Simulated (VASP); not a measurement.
# Al3Cu (Pm-3m) in VASP: further runs

The runs below take Al3Cu through single point, with PBEsol.

Everything below comes from runs of VASP 6.6.1. Logs are shortened: lines on timing, memory, paths and dates and some standing lists are left out, and cuts for length are marked.

## (1) The cell of the first run

The structure is cubic, space group Pm-3m (No. 221). The conventional cell has a = 3.730 Å, b = 3.730 Å, c = 3.730 Å, α = 90.00°, β = 90.00°, γ = 90.00°. Within 3.5 Å of Al (site symmetry 4/mmm) lie 8 Al at 2.64 Å and 4 Cu at 2.64 Å. Within 3.5 Å of Cu (site symmetry m-3m) lie 12 Al at 2.64 Å.

## (2) Single point, PBEsol (12.97 Å³/atom)

Input file INCAR:

```
PREC = Accurate
ENCUT = 520
EDIFF = 1E-7
ISMEAR = 0
SIGMA = 0.1
LREAL = False
LASPH = True
NELM = 60
ALGO = Normal
ISIF = 2
LWAVE = False
LCHARG = False
GGA = PS
NBANDS = 18
```

Input file KPOINTS:

```
Automatic mesh
0
Gamma
  12 12 12
```

Input file POSCAR:

```
Al3Cu
1.0
    3.7299802366      0.0000000000      0.0000000000
    0.0000000000      3.7299802366      0.0000000000
    0.0000000000      0.0000000000      3.7299802366
Al Cu
3 1
Direct
    0.0000000000      0.5000000000      0.5000000000
    0.5000000000      0.0000000000      0.5000000000
    0.5000000000      0.5000000000      0.0000000000
    0.0000000000      0.0000000000      0.0000000000
```

Potentials or basis: VASP PAW PBE potentials, release 64 (Al, Cu).

On the command line:

```console
cat potpaw_PBE.64/Al/POTCAR potpaw_PBE.64/Cu/POTCAR > POTCAR
mpirun -np 1 vasp_std > vasp.out
```

OUTCAR:

```text
PREC = Accurate
   ENCUT = 520
   EDIFF = 1E-7
   ISMEAR = 0
   LREAL = False
   LASPH = True
   NELM = 60
   ISIF = 2
   GGA = PS

 ion  position               nearest neighbor table
   1  0.000  0.500  0.500-   2 2.64   3 2.64   4 2.64   3 2.64   4 2.64   2 2.64   4 2.64   4 2.64
                             2 2.64   3 2.64   3 2.64   2 2.64
   2  0.500  0.000  0.500-   1 2.64   3 2.64   4 2.64   3 2.64   4 2.64   1 2.64   3 2.64   3 2.64
                             1 2.64   4 2.64   4 2.64   1 2.64
   3  0.500  0.500  0.000-   1 2.64   2 2.64   4 2.64   1 2.64   2 2.64   2 2.64   4 2.64   2 2.64
                             1 2.64   4 2.64   1 2.64   4 2.64
   4  0.000  0.000  0.000-   1 2.64   2 2.64   3 2.64   1 2.64   2 2.64   1 2.64   3 2.64   1 2.64
                             2 2.64   3 2.64   2 2.64   3 2.64

  LATTYP: Found a simple cubic cell.
 ALAT       =     3.7299802366

  Lattice vectors:

 A1 = (   3.7299802366,   0.0000000000,   0.0000000000)
 A2 = (   0.0000000000,   3.7299802366,   0.0000000000)
 A3 = (   0.0000000000,   0.0000000000,   3.7299802366)

Analysis of symmetry for initial positions (statically):
=====================================================================
 Subroutine PRICEL returns:
 Original cell was already a primitive cell.

 Routine SETGRP: Setting up the symmetry group for a
 simple cubic supercell.

 Subroutine GETGRP returns: Found 48 space group operations
 (whereof 48 operations were pure point group operations)
 out of a pool of 48 trial point group operations.

The static configuration has the point symmetry O_h .

Analysis of symmetry for dynamics (positions and initial velocities):
=====================================================================
 Subroutine PRICEL returns:
 Original cell was already a primitive cell.

 Routine SETGRP: Setting up the symmetry group for a
 simple cubic supercell.

 Subroutine GETGRP returns: Found 48 space group operations
 (whereof 48 operations were pure point group operations)
 out of a pool of 48 trial point group operations.

The dynamic configuration has the point symmetry O_h .

 Subroutine INISYM returns: Found 48 space group operations
 (whereof 48 operations are pure point group operations),
 and found     1 'primitive' translations

----------------------------------------------------------------------------------------

                                     Primitive cell

  volume of cell :      51.8943

  direct lattice vectors                    reciprocal lattice vectors
     3.729980237  0.000000000  0.000000000     0.268097935  0.000000000  0.000000000
     0.000000000  3.729980237  0.000000000     0.000000000  0.268097935  0.000000000
     0.000000000  0.000000000  3.729980237     0.000000000  0.000000000  0.268097935

  length of vectors
     3.729980237  3.729980237  3.729980237     0.268097935  0.268097935  0.268097935

  position of ions in fractional coordinates (direct lattice)
     0.000000000  0.500000000  0.500000000
     0.500000000  0.000000000  0.500000000
     0.500000000  0.500000000  0.000000000
     0.000000000  0.000000000  0.000000000

  ion indices of the primitive-cell ions
   primitive index   ion index
                 1           1
                 2           2
                 3           3
                 4           4

----------------------------------------------------------------------------------------

 KPOINTS: Automatic mesh

Automatic generation of k-mesh.
 Grid dimensions read from file:
 generate k-points for:   12   12   12

 Generating k-lattice:

  Cartesian coordinates                     Fractional coordinates (reciprocal lattice)
     0.022341495  0.000000000  0.000000000     0.083333333  0.000000000  0.000000000
     0.000000000  0.022341495  0.000000000     0.000000000  0.083333333  0.000000000
     0.000000000  0.000000000  0.022341495     0.000000000  0.000000000  0.083333333

  Length of vectors
     0.022341495  0.022341495  0.022341495

  Shift w.r.t. Gamma in fractional coordinates (k-lattice)
     0.000000000  0.000000000  0.000000000

 Subroutine IBZKPT returns following result:
 ===========================================

 Found     84 irreducible k-points:

 Following reciprocal coordinates:
            Coordinates               Weight
  0.000000  0.000000  0.000000      1.000000
  0.083333  0.000000  0.000000      6.000000
  0.166667  0.000000  0.000000      6.000000
  0.250000  0.000000  0.000000      6.000000
  0.333333  0.000000  0.000000      6.000000
  0.416667  0.000000  0.000000      6.000000
[... 16 lines left out ...]
  0.333333  0.333333  0.000000     12.000000
  0.416667  0.333333  0.000000     24.000000
 [... further k-points ...]
   k-points           NKPTS =     84   k-points in BZ     NKDIM =     84   number of bands    NBANDS=     18
   number of dos      NEDOS =    301   number of ions     NIONS =      4
   total plane-waves  NPLWV =  21952
   dimension x,y,z NGX =    28 NGY =   28 NGZ =   28
   dimension x,y,z NGXF=    56 NGYF=   56 NGZF=   56
   ions per type =               3   1
   NGX,Y,Z   is equivalent  to a cutoff of  12.48, 12.48, 12.48 a.u.
   NGXF,Y,Z  is equivalent  to a cutoff of  24.96, 24.96, 24.96 a.u.
 SYSTEM =  unknown system
   PREC   = accura    normal or accurate (medium, high low for compatibility)
   ISTART =      0    job   : 0-new  1-cont  2-samecut
   ICHARG =      2    charge: 1-file 2-atom 10-const
   ISPIN  =      1    spin polarized calculation?
   LNONCOLLINEAR =      F non collinear calculations
   LSORBIT =      F    spin-orbit coupling
   LASPH  =      T    aspherical Exc in radial PAW
   ENCUT  =  520.0 eV  38.22 Ry    6.18 a.u.   6.94  6.94  6.94*2*pi/ulx,y,z
   NELM   =     60;   NELMIN=  2; NELMDL= -5     # of ELM steps
   EDIFF  = 0.1E-06   stopping-criterion for ELM
   LREAL  =      F    real-space projection
   EDIFFG = 0.1E-05   stopping-criterion for IOM
   NSW    =      0    number of steps for IOM
   IBRION =     -1    ionic relax: 0-MD 1-quasi-New 2-CG
   NFREE  =      0    steps in history (QN), initial steepest desc. (CG)
   ISIF   =      2    stress and relaxation
   ISYM   =      2    0-nonsym 1-usesym 2-fastsym
   POTIM  = 0.5000    time-step for ionic-motion
   TEBEG  =    0.0;   TEEND  =   0.0 temperature during run
   PSTRESS=    0.0 pullay stress
   NELECT =      20.0000    total number of electrons
   NUPDOWN=      -1.0000    fix difference up-down
   EMIN   =  10.00;   EMAX   =-10.00  energy-range for DOS
   EFERMI =   0.00;   METHOD = LEGACY
   ISMEAR =     0;   SIGMA  =   0.10  broadening in eV -4-tet -1-fermi 0-gaus
   EFERMI_NEDOS =   21; number of points for ismear=-14 and -15
   IALGO  =     38    algorithm
   IMIX   =      4    mixing-type and parameters
     AMIX     =   0.40;   BMIX     =  1.00
     AMIX_MAG =   1.60;   BMIX_MAG =  1.00
  volume/ion in A,a.u.               =      12.97        87.55
  Fermi-wavevector in a.u.,A,eV,Ry     =   1.191365  2.251354 19.311448  1.419351
  Thomas-Fermi vector in A             =   2.327429
   LORBIT       =      0    0 simple, 1 ext, 2 COOP (PROOUT), +10 PAW based schemes
   GGA     = PS    functional components
   LHFCALC =     F    Hartree Fock is set to
   AEXX    =    0.0000 exact exchange contribution
   IVDW    =     0    specifies the selected vdW correction
   LEPSILON=     F    determine dielectric tensor
   LRPA    =     F    only Hartree local field effects (RPA)
 non-spin polarized calculation
 Gauss-broadening in eV      SIGMA  =   0.10
  energy-cutoff  :      520.00
  volume of cell :       51.89
 maximum number of plane-waves:      1420
 NGX is ok and might be reduce to    28

 number of electron      20.0000024 magnetization

 Free energy of the ion-electron system (eV)
  ---------------------------------------------------
  ext. energy  EPLUGINS =         0.00000000
  ---------------------------------------------------
  free energy    TOTEN  =       -16.37312366 eV

  energy without entropy =      -16.36779085  energy(sigma->0) =      -16.37045725

 E-fermi :   9.9209     XC(G=0): -11.4744

 val. band max:        9.8869568071   @ k =   0.4167   0.4167   0.2500
 cond. band min:       9.9250657453   @ k =   0.5000   0.2500   0.0833
 fundamental gap:      0.0381089381
 Fermi energy:         9.9208561305

 k-point     1 :       0.0000    0.0000    0.0000
  band No.  band energies     occupation
      1      -2.3147      2.00000
      2       4.9787      2.00000
      3       4.9787      2.00000
      4       5.8139      2.00000
      5       5.8139      2.00000
      6       5.8139      2.00000
[... 10 lines left out ...]
     17      17.1635      0.00000
     18      17.1635      0.00000

 k-point     2 :       0.0833    0.0000    0.0000
  band No.  band energies     occupation
      1      -2.2403      2.00000
      2       4.8606      2.00000
      3       4.9938      2.00000
      4       5.7645      2.00000
      5       5.7645      2.00000
      6       5.8168      2.00000
[... 10 lines left out ...]
     17      17.6491      0.00000
     18      17.6506      0.00000

 k-point     3 :       0.1667    0.0000    0.0000
  band No.  band energies     occupation
      1      -2.0177      2.00000
      2       4.3181      2.00000
      3       5.0353      2.00000
      4       5.6531      2.00000
      5       5.6531      2.00000
      6       5.8248      2.00000
[... 10 lines left out ...]
     17      17.3287      0.00000
     18      17.9093      0.00000

 k-point     4 :       0.2500    0.0000    0.0000
  band No.  band energies     occupation
      1      -1.6490      2.00000
      2       3.3404      2.00000
      3       5.0927      2.00000
      4       5.5344      2.00000
      5       5.5344      2.00000
      6       5.8358      2.00000
[... 375 lines left out ...]
      4       5.0345      2.00000
      5       5.4491      2.00000
      6       5.6890      2.00000
[... 10 lines left out ...]
     17      17.3326      0.00000
     18      17.5419      0.00000

 k-point    23 :       0.3333    0.3333    0.0000
  band No.  band energies     occupation
      1       0.0021      2.00000
      2       3.1318      2.00000
      3       3.3942      2.00000
      4       5.1414      2.00000
      5       5.5287      2.00000
      6       5.6142      2.00000
[... 10 lines left out ...]
     17      17.5462      0.00000
     18      17.6090      0.00000

 k-point    24 :       0.4167    0.3333    0.0000
  band No.  band energies     occupation
      1       0.6130      2.00000
      2       2.3354      2.00000
      3       3.7580      2.00000
      4       4.8760      2.00000
      5       5.5100      2.00000
      6       5.6089      2.00000
[... 10 lines left out ...]
     17      17.5790      0.00000
     18      17.9848      0.00000

 [... further k-points ...]

------------------------ aborting loop because EDIFF is reached ----------------------------------------

  FORCE on cell =-STRESS in cart. coord.  units (eV):
  Direction    XX          YY          ZZ          XY          YZ          ZX
  --------------------------------------------------------------------------------------
  -------------------------------------------------------------------------------------
  Total        5.5919733      5.5919733      5.5919733     -0.0000000     -0.0000000     -0.0000000
  in kB      172.6458252    172.6458252    172.6458252     -0.0000000     -0.0000000     -0.0000000
  external PRESSURE =     172.6458252 kB  Pullay stress =       0.0000000 kB

 VOLUME and BASIS-vectors are now :
 -----------------------------------------------------------------------------
  energy-cutoff  :      520.00
  volume of cell :       51.89
      direct lattice vectors                 reciprocal lattice vectors
     3.729980237  0.000000000  0.000000000     0.268097935  0.000000000  0.000000000
     0.000000000  3.729980237  0.000000000     0.000000000  0.268097935  0.000000000
     0.000000000  0.000000000  3.729980237     0.000000000  0.000000000  0.268097935

 POSITION                                       TOTAL-FORCE (eV/Angst)
 -----------------------------------------------------------------------------------
      0.00000      1.86499      1.86499         0.000000      0.000000      0.000000
      1.86499      0.00000      1.86499         0.000000      0.000000      0.000000
      1.86499      1.86499      0.00000         0.000000      0.000000      0.000000
      0.00000      0.00000      0.00000         0.000000      0.000000      0.000000
 -----------------------------------------------------------------------------------
    total drift:                               -0.000000     -0.000000     -0.000000

  FREE ENERGIE OF THE ION-ELECTRON SYSTEM (eV)
  ---------------------------------------------------
  free  energy   TOTEN  =       -16.3731236617 eV

  energy  without entropy=      -16.3677908477  energy(sigma->0) =      -16.37045725
```

Wall time 65 s (1 thread of Intel Xeon Platinum 8375C at 2.90GHz (Ice Lake), shared host); peak memory 0.2 GiB.

Results:

```yaml
Free_energy: -16.3731 eV
Pressure: 17.3 GPa
Band_gap_on_the_k_mesh: zero (bands 10 and 11 overlap by 4.00 eV)
```

Caveat: the cell stands under pressure; the PAW data sets were made with another functional, which shifts forces and pressure a little.

## (3) Single point, PBEsol (13.42 Å³/atom)

This run uses another cell than the first one, of 13.42 Å³/atom.

Input file INCAR:

```
SYSTEM = Al3Cu
PREC = Accurate ; ENCUT = 520
EDIFF = 1E-6 ; ISMEAR = 0
SIGMA = 0.1 ; LREAL = .FALSE.
LASPH = .TRUE. ; NELM = 100
ALGO = Fast ; ISIF = 2
LWAVE = .FALSE. ; LCHARG = .FALSE.
GGA = PS ; NBANDS = 18
```

Input file KPOINTS:

```
Automatic mesh
0
G
  12 12 12
  0 0 0
```

Input file POSCAR:

```
Al3Cu
1.0
    3.7718936350      0.0000000000      0.0000000000
    0.0000000000      3.7718936350      0.0000000000
    0.0000000000      0.0000000000      3.7718936350
Al Cu
3 1
Direct
    0.0000000000      0.5000000000      0.5000000000
    0.5000000000      0.0000000000      0.5000000000
    0.5000000000      0.5000000000      0.0000000000
    0.0000000000      0.0000000000      0.0000000000
```

Potentials or basis: VASP PAW PBE potentials, release 64 (Al, Cu).

On the command line:

```console
cat potpaw_PBE.64/Al/POTCAR potpaw_PBE.64/Cu/POTCAR > POTCAR
mpirun -np 1 vasp_std > vasp.out
```

Run time: 72 s. Hardware: 1 thread of Intel Xeon Platinum 8375C at 2.90GHz (Ice Lake), shared host; peak memory 0.2 GiB.

Results (log left out):

```
Free energy            : -16.5343 eV
Pressure               : 11.7 GPa
Band gap on the k mesh : zero (bands 10 and 11 overlap by 4.03 eV)
```

Levels at points of the mesh, in eV from the Fermi level:
```csv
k point,band 6,band 7,band 8,band 9,band 10,band 11,band 12,band 13,band 14,band 15
"(0.00, 0.00, 0.00)",-3.97,-2.62,-2.62,-2.62,-0.77,0.77,0.77,7.02,7.02,7.02
"(0.50, 0.00, 0.00)",-3.93,-3.72,0.15,0.15,0.38,0.38,0.52,2.46,2.62,3.93
"(0.50, 0.50, 0.00)",-4.23,-3.72,-3.63,-3.34,1.35,3.20,3.20,3.32,4.05,4.05
"(0.50, 0.50, 0.50)",-4.39,-4.39,-3.71,-3.71,-2.70,-1.88,-1.88,-1.88,12.73,12.73
```

Caveat: the cell stands under pressure; the PAW data sets were made with another functional, which shifts forces and pressure a little.

## (4) Single point, PBEsol (13.86 Å³/atom)

This run uses another cell than the first one, of 13.86 Å³/atom.

Input file INCAR:

```
PREC = Accurate ; ENCUT = 520
EDIFF = 1E-7 ; ISMEAR = 0
SIGMA = 0.1 ; LREAL = F
LASPH = T ; NELM = 80
ALGO = Fast ; ISIF = 2
LWAVE = F ; LCHARG = T
GGA = PS ; LELF = T
LVHAR = T ; NBANDS = 18
```

Input file KPOINTS:

```
Automatic mesh
0
Gamma
  12 12 12
```

Input file POSCAR:

```
Al3Cu
1.0
    3.8128956912      0.0000000000      0.0000000000
    0.0000000000      3.8128956912      0.0000000000
    0.0000000000      0.0000000000      3.8128956912
Al Cu
3 1
Direct
    0.0000000000      0.5000000000      0.5000000000
    0.5000000000      0.0000000000      0.5000000000
    0.5000000000      0.5000000000      0.0000000000
    0.0000000000      0.0000000000      0.0000000000
```

On the command line:

```console
cat potpaw_PBE.64/Al/POTCAR potpaw_PBE.64/Cu/POTCAR > POTCAR
mpirun -np 1 vasp_std > vasp.out
```

Run time: 72 s. Hardware: 1 thread of Intel Xeon Platinum 8375C at 2.90GHz (Ice Lake), shared host; peak memory 0.2 GiB.

The run converged. Its results:

* Free energy: -16.6410 eV
* Pressure: 7.4 GPa
* Band gap on the k mesh: zero (bands 10 and 11 overlap by 4.06 eV)

Levels at points of the mesh, in eV from the Fermi level:
```tsv
k point	band 6	band 7	band 8	band 9	band 10	band 11	band 12	band 13	band 14	band 15
(0.00, 0.00, 0.00)	-3.84	-2.56	-2.56	-2.56	-0.71	0.68	0.68	6.83	6.83	6.83
(0.50, 0.00, 0.00)	-3.81	-3.61	0.19	0.19	0.36	0.36	0.59	2.40	2.42	3.73
(0.50, 0.50, 0.00)	-4.10	-3.61	-3.52	-3.25	1.34	3.13	3.13	3.32	3.96	3.96
(0.50, 0.50, 0.50)	-4.26	-4.26	-3.60	-3.60	-2.62	-1.89	-1.89	-1.89	12.56	12.56
```

Caveat: the cell stands under pressure; the PAW data sets were made with another functional, which shifts forces and pressure a little.

(Continued in part 2 of 2.)

The gap in the log of VASP goes by the Fermi energy; the results here count the filled bands.